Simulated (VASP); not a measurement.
# Mg in VASP: notebook

Mg is run at these levels: PBEsol; tasks: single point.

All numbers are computed with VASP 6.6.1; they aren't measurements. Logs are shortened: lines on timing, memory, paths and dates and some standing lists are left out, and cuts for length are marked.

**1. The cell of the first run**

Symmetry: Fm-3m, No. 225, cubic system. Conventional cell: a = 4.623 Å, b = 4.623 Å, c = 4.623 Å, α = 90.00°, β = 90.00°, γ = 90.00°. Within 4.3 Å of Mg (site symmetry m-3m) lie 12 Mg at 3.27 Å.

This isn't the form of Mg at room conditions, which is hcp.

**2. Single point, PBEsol (strain +0.030 along x and y, +0.030 along z)**

Contents of INCAR:

```
PREC     = Accurate       # precision mode
ENCUT    = 520            # plane-wave cutoff, eV
EDIFF    = 1E-6           # SCF threshold, eV
ISMEAR   = 0              # smearing method
SIGMA    = 0.15           # smearing width, eV
LREAL    = False          # projectors in reciprocal space
LASPH    = True           # aspherical terms in the spheres
NELM     = 60             # most SCF steps
ALGO     = Normal         # electronic algorithm
ISIF     = 2              # what is computed and relaxed
LWAVE    = False          # write WAVECAR
LCHARG   = False          # write CHGCAR
GGA      = PS             # functional
NBANDS   = 7              # bands
```

Contents of KPOINTS:

```
Automatic mesh
0
Gamma
  18 18 18
```

Contents of POSCAR:

```
Mg
1.0
    0.0000000000      2.3115836800      2.3115836800
    2.3115836800      0.0000000000      2.3115836800
    2.3115836800      2.3115836800      0.0000000000
Mg
1
Direct
    0.0000000000      0.0000000000      0.0000000000
```

Potentials or basis: VASP PAW PBE potentials, release 64 (Mg).

Command:

```console
$ cat potpaw_PBE.64/Mg/POTCAR > POTCAR
$ mpirun -np 1 vasp_std > vasp.out
```

OUTCAR:

```text
PREC = Accurate
   ENCUT = 520
   EDIFF = 1E-6
   ISMEAR = 0
   LREAL = False
   LASPH = True
   NELM = 60
   ISIF = 2
   GGA = PS

 ion  position               nearest neighbor table
   1  0.000  0.000  0.000-

  LATTYP: Found a face centered cubic cell.
 ALAT       =     4.6231673600

  Lattice vectors:

 A1 = (   0.0000000000,   2.3115836800,   2.3115836800)
 A2 = (   2.3115836800,   0.0000000000,   2.3115836800)
 A3 = (   2.3115836800,   2.3115836800,   0.0000000000)

Analysis of symmetry for initial positions (statically):
=====================================================================
 Subroutine PRICEL returns:
 Original cell was already a primitive cell.

 Routine SETGRP: Setting up the symmetry group for a
 face centered cubic supercell.

 Subroutine GETGRP returns: Found 48 space group operations
 (whereof 48 operations were pure point group operations)
 out of a pool of 48 trial point group operations.

The static configuration has the point symmetry O_h .

Analysis of symmetry for dynamics (positions and initial velocities):
=====================================================================
 Subroutine PRICEL returns:
 Original cell was already a primitive cell.

 Routine SETGRP: Setting up the symmetry group for a
 face centered cubic supercell.

 Subroutine GETGRP returns: Found 48 space group operations
 (whereof 48 operations were pure point group operations)
 out of a pool of 48 trial point group operations.

The dynamic configuration has the point symmetry O_h .

 Subroutine INISYM returns: Found 48 space group operations
 (whereof 48 operations are pure point group operations),
 and found     1 'primitive' translations

----------------------------------------------------------------------------------------

                                     Primitive cell

  volume of cell :      24.7035

  direct lattice vectors                    reciprocal lattice vectors
     0.000000000  2.311583680  2.311583680    -0.216301925  0.216301925  0.216301925
     2.311583680  0.000000000  2.311583680     0.216301925 -0.216301925  0.216301925
     2.311583680  2.311583680  0.000000000     0.216301925  0.216301925 -0.216301925

  length of vectors
     3.269072991  3.269072991  3.269072991     0.374645924  0.374645924  0.374645924

  position of ions in fractional coordinates (direct lattice)
     0.000000000  0.000000000  0.000000000

  ion indices of the primitive-cell ions
   primitive index   ion index
[... 73 lines left out ...]
   EDIFF  = 0.1E-05   stopping-criterion for ELM
   LREAL  =      F    real-space projection
   EDIFFG = 0.1E-04   stopping-criterion for IOM
   NSW    =      0    number of steps for IOM
   IBRION =     -1    ionic relax: 0-MD 1-quasi-New 2-CG
   NFREE  =      0    steps in history (QN), initial steepest desc. (CG)
   ISIF   =      2    stress and relaxation
   ISYM   =      2    0-nonsym 1-usesym 2-fastsym
   POTIM  = 0.5000    time-step for ionic-motion
   TEBEG  =    0.0;   TEEND  =   0.0 temperature during run
   PSTRESS=    0.0 pullay stress
   NELECT =       2.0000    total number of electrons
   NUPDOWN=      -1.0000    fix difference up-down
   EMIN   =  10.00;   EMAX   =-10.00  energy-range for DOS
   EFERMI =   0.00;   METHOD = LEGACY
   ISMEAR =     0;   SIGMA  =   0.15  broadening in eV -4-tet -1-fermi 0-gaus
   EFERMI_NEDOS =   21; number of points for ismear=-14 and -15
   IALGO  =     38    algorithm
   IMIX   =      4    mixing-type and parameters
     AMIX     =   0.40;   BMIX     =  1.00
     AMIX_MAG =   1.60;   BMIX_MAG =  1.00
  volume/ion in A,a.u.               =      24.70       166.71
  Fermi-wavevector in a.u.,A,eV,Ry     =   0.708215  1.338333  6.824256  0.501569
  Thomas-Fermi vector in A             =   1.794471
   LORBIT       =      0    0 simple, 1 ext, 2 COOP (PROOUT), +10 PAW based schemes
   GGA     = PS    functional components
   LHFCALC =     F    Hartree Fock is set to
   AEXX    =    0.0000 exact exchange contribution
   IVDW    =     0    specifies the selected vdW correction
   LEPSILON=     F    determine dielectric tensor
   LRPA    =     F    only Hartree local field effects (RPA)
 non-spin polarized calculation
 Gauss-broadening in eV      SIGMA  =   0.15
  energy-cutoff  :      520.00
  volume of cell :       24.70
 maximum number of plane-waves:       680
   NGX = 13   NGY = 13   NGZ = 13

 number of electron       2.0000000 magnetization

 Free energy of the ion-electron system (eV)
  ---------------------------------------------------
  ext. energy  EPLUGINS =         0.00000000
  ---------------------------------------------------
  free energy    TOTEN  =        -1.69481211 eV

  energy without entropy =       -1.68951571  energy(sigma->0) =       -1.69216391

 E-fermi :   2.1798     XC(G=0):  -8.3076

 val. band max:        2.1783307839   @ k =  -0.4444   0.4444   0.0000
 cond. band min:       2.2288927269   @ k =  -0.3889   0.2778   0.1111
 fundamental gap:      0.0505619430
 Fermi energy:         2.1798385101

 k-point     1 :       0.0000    0.0000    0.0000
  band No.  band energies     occupation
      1      -4.3966      2.00000
      2      14.1128      0.00000
      3      14.1128      0.00000
      4      14.1128      0.00000
      5      15.6707      0.00000
      6      15.6707      0.00000
      7      15.6707      0.00000
[... 221 lines left out ...]
 k-point    24 :      -0.2222    0.0556    0.0000
  band No.  band energies     occupation
      1      -3.1191      2.00000
      2       7.2560      0.00000
      3      11.5791      0.00000
      4      13.8501      0.00000
      5      15.2769      0.00000
      6      15.6685      0.00000
      7      16.4013      0.00000

 [... further k-points ...]

------------------------ aborting loop because EDIFF is reached ----------------------------------------

  FORCE on cell =-STRESS in cart. coord.  units (eV):
  Direction    XX          YY          ZZ          XY          YZ          ZX
  --------------------------------------------------------------------------------------
  -------------------------------------------------------------------------------------
  Total       -0.4139637     -0.4139637     -0.4139637      0.0000000     -0.0000000     -0.0000000
  in kB      -26.8481241    -26.8481241    -26.8481241      0.0000000     -0.0000000     -0.0000000
  external PRESSURE =     -26.8481241 kB  Pullay stress =       0.0000000 kB

 VOLUME and BASIS-vectors are now :
 -----------------------------------------------------------------------------
  energy-cutoff  :      520.00
  volume of cell :       24.70
      direct lattice vectors                 reciprocal lattice vectors
     0.000000000  2.311583680  2.311583680    -0.216301925  0.216301925  0.216301925
     2.311583680  0.000000000  2.311583680     0.216301925 -0.216301925  0.216301925
     2.311583680  2.311583680  0.000000000     0.216301925  0.216301925 -0.216301925

 POSITION                                       TOTAL-FORCE (eV/Angst)
 -----------------------------------------------------------------------------------
      0.00000      0.00000      0.00000         0.000000      0.000000      0.000000
 -----------------------------------------------------------------------------------
    total drift:                               -0.000000      0.000000      0.000000

  FREE ENERGIE OF THE ION-ELECTRON SYSTEM (eV)
  ---------------------------------------------------
  free  energy   TOTEN  =        -1.6948121128 eV

  energy  without entropy=       -1.6895157125  energy(sigma->0) =       -1.69216391
```

stdout:

```text
POSCAR found type information on POSCAR Mg
 POSCAR found :  1 types and       1 ions
 scaLAPACK will be used
 -----------------------------------------------------------------------------
|                                                                             |
|                                                                             |
|     You enforced a specific xc type in the INCAR file but a different       |
|     I HOPE YOU KNOW WHAT YOU ARE DOING!                                     |
|                                                                             |
 -----------------------------------------------------------------------------

 LDA part: xc-table for (Slater+PW92), standard interpolation
 POSCAR, INCAR and KPOINTS ok, starting setup
 FFT: planning ... GRIDC
 FFT: planning ... GRID_SOFT
 FFT: planning ... GRID
 WAVECAR not read
 entering main loop
```

Run time: 7.9 s. Hardware: 1 thread of Intel Xeon 8481C, shared host; peak memory 0.16 GiB.

What came out:

```yaml
Free_energy: -1.6948 eV
Pressure: -2.7 GPa
Band_gap_on_the_k_mesh: zero (bands 1 and 2 overlap by 2.36 eV)
```

Caveat: the cell differs from its parent crystal (strain +0.030 along x and y, +0.030 along z); the PAW data sets were made with another functional, which shifts forces and pressure a little.

**3. Single point, PBEsol (strain -0.015 along x and y, +0.030 along z)**

Contents of INCAR:

```
PREC = Accurate ; ENCUT = 520
EDIFF = 1E-6 ; ISMEAR = 0
SIGMA = 0.15 ; LREAL = F
LASPH = T ; NELM = 80
ALGO = Fast ; ISIF = 2
LWAVE = F ; LCHARG = F
GGA = PS ; NBANDS = 7
```

KPOINTS is that of step 2.

Contents of POSCAR:

```
Mg
1.0
    0.0000000000      2.2105921600      2.3115836800
    2.2105921600      0.0000000000      2.3115836800
    2.2105921600      2.2105921600      0.0000000000
Mg
1
Direct
    0.0000000000      0.0000000000      0.0000000000
```

Potentials or basis: VASP PAW PBE potentials, release 64 (Mg).

Command:

```console
$ cat potpaw_PBE.64/Mg/POTCAR > POTCAR
$ mpirun -np 1 vasp_std > vasp.out
```

OUTCAR:

```text
PREC = Accurate
   ENCUT = 520
   EDIFF = 1E-6
   ISMEAR = 0
   LREAL = F
   LASPH = T
   NELM = 80
   ISIF = 2
   GGA = PS

 ion  position               nearest neighbor table
   1  0.000  0.000  0.000-

  LATTYP: Found a body centered tetragonal cell.
 ALAT       =     3.1262494135
 C/A-ratio  =     1.4788223038

  Lattice vectors:

 A1 = (  -2.2105921600,   0.0000000000,   2.3115836800)
 A2 = (   2.2105921600,   0.0000000000,   2.3115836800)
 A3 = (   0.0000000000,   2.2105921600,  -2.3115836800)

Analysis of symmetry for initial positions (statically):
=====================================================================
 Subroutine PRICEL returns:
 Original cell was already a primitive cell.

 Routine SETGRP: Setting up the symmetry group for a
 body centered tetragonal supercell.

 Subroutine GETGRP returns: Found 16 space group operations
 (whereof 16 operations were pure point group operations)
 out of a pool of 16 trial point group operations.

The static configuration has the point symmetry D_4h.

Analysis of symmetry for dynamics (positions and initial velocities):
=====================================================================
 Subroutine PRICEL returns:
 Original cell was already a primitive cell.

 Routine SETGRP: Setting up the symmetry group for a
 body centered tetragonal supercell.

 Subroutine GETGRP returns: Found 16 space group operations
 (whereof 16 operations were pure point group operations)
 out of a pool of 16 trial point group operations.

The dynamic configuration has the point symmetry D_4h.

 Subroutine INISYM returns: Found 16 space group operations
 (whereof 16 operations are pure point group operations),
 and found     1 'primitive' translations

----------------------------------------------------------------------------------------

                                     Primitive cell

[... 108 lines left out ...]
     AMIX_MAG =   1.60;   BMIX_MAG =  1.00
  volume/ion in A,a.u.               =      22.59       152.46
  Fermi-wavevector in a.u.,A,eV,Ry     =   0.729624  1.378790  7.243081  0.532351
  Thomas-Fermi vector in A             =   1.821392
   LORBIT       =      0    0 simple, 1 ext, 2 COOP (PROOUT), +10 PAW based schemes
   GGA     = PS    functional components
   LHFCALC =     F    Hartree Fock is set to
   AEXX    =    0.0000 exact exchange contribution
   IVDW    =     0    specifies the selected vdW correction
   LEPSILON=     F    determine dielectric tensor
   LRPA    =     F    only Hartree local field effects (RPA)
 non-spin polarized calculation
 RMM-DIIS sequential band-by-band and
 Gauss-broadening in eV      SIGMA  =   0.15
  energy-cutoff  :      520.00
  volume of cell :       22.59
 maximum number of plane-waves:       628
   NGX = 11   NGY = 11   NGZ = 11

 number of electron       2.0000000 magnetization

 Free energy of the ion-electron system (eV)
  ---------------------------------------------------
  ext. energy  EPLUGINS =         0.00000000
  ---------------------------------------------------
  free energy    TOTEN  =        -1.71140825 eV

  energy without entropy =       -1.70650808  energy(sigma->0) =       -1.70895816

 E-fermi :   2.6453     XC(G=0):  -8.5849

 val. band max:        2.6445695117   @ k =  -0.3333   0.2222   0.1667
 cond. band min:       2.6468197398   @ k =  -0.3889   0.0556   0.2778
 fundamental gap:      0.0022502281
 Fermi energy:         2.6453180641

 k-point     1 :       0.0000    0.0000    0.0000
  band No.  band energies     occupation
      1      -4.3237      2.00000
      2      14.9054      0.00000
      3      15.2400      0.00000
      4      15.2400      0.00000
      5      17.1085      0.00000
      6      17.1085      0.00000
      7      17.2129      0.00000
[... 221 lines left out ...]
 k-point    24 :      -0.2222    0.0556    0.0000
  band No.  band energies     occupation
      1      -2.9460      2.00000
      2       7.9269      0.00000
      3      12.2503      0.00000
      4      15.1519      0.00000
      5      17.0610      0.00000
      6      17.1476      0.00000
      7      17.5980      0.00000

 [... further k-points ...]

------------------------ aborting loop because EDIFF is reached ----------------------------------------

  FORCE on cell =-STRESS in cart. coord.  units (eV):
  Direction    XX          YY          ZZ          XY          YZ          ZX
  --------------------------------------------------------------------------------------
  -------------------------------------------------------------------------------------
  Total        0.0648542      0.0648542     -0.0847497      0.0000000      0.0000000      0.0000000
  in kB        4.5993005      4.5993005     -6.0102436      0.0000000      0.0000000      0.0000000
  external PRESSURE =       1.0627858 kB  Pullay stress =       0.0000000 kB

 VOLUME and BASIS-vectors are now :
 -----------------------------------------------------------------------------
  energy-cutoff  :      520.00
  volume of cell :       22.59
      direct lattice vectors                 reciprocal lattice vectors
     0.000000000  2.210592160  2.311583680    -0.226183739  0.226183739  0.216301925
     2.210592160  0.000000000  2.311583680     0.226183739 -0.226183739  0.216301925
     2.210592160  2.210592160  0.000000000     0.226183739  0.226183739 -0.216301925

 POSITION                                       TOTAL-FORCE (eV/Angst)
 -----------------------------------------------------------------------------------
      0.00000      0.00000      0.00000         0.000000     -0.000000      0.000000
 -----------------------------------------------------------------------------------
    total drift:                               -0.000000      0.000000      0.000000

  FREE ENERGIE OF THE ION-ELECTRON SYSTEM (eV)
  ---------------------------------------------------
  free  energy   TOTEN  =        -1.7114082512 eV

  energy  without entropy=       -1.7065080773  energy(sigma->0) =       -1.70895816
```

It took 24 s on 1 thread of Intel Xeon 8481C, shared host; peak memory 0.2 GiB.

Results:

```
Free energy            : -1.7114 eV
Pressure               : 0.1 GPa
Band gap on the k mesh : zero (bands 1 and 2 overlap by 2.61 eV)
```

Levels at points of the mesh, in eV from the Fermi level:
| k point | band 1 | band 2 | band 3 | band 4 |
| --- | --- | --- | --- | --- |
| (0.00, 0.00, 0.00) | -6.97 | 12.26 | 12.59 | 12.59 |
| (0.50, 0.00, 0.00) | -1.71 | -1.26 | 10.91 | 11.63 |
| (0.50, 0.50, 0.00) | -0.57 | 0.38 | 6.46 | 7.50 |
| (0.50, 0.00, 0.50) | -0.01 | 1.05 | 6.00 | 6.75 |

Caveat: the cell differs from its parent crystal (strain -0.015 along x and y, +0.030 along z); the PAW data sets were made with another functional, which shifts forces and pressure a little.

(Part 1 of 2 ends here.)

The gap in the log of VASP goes by the Fermi energy; the results here count the filled bands.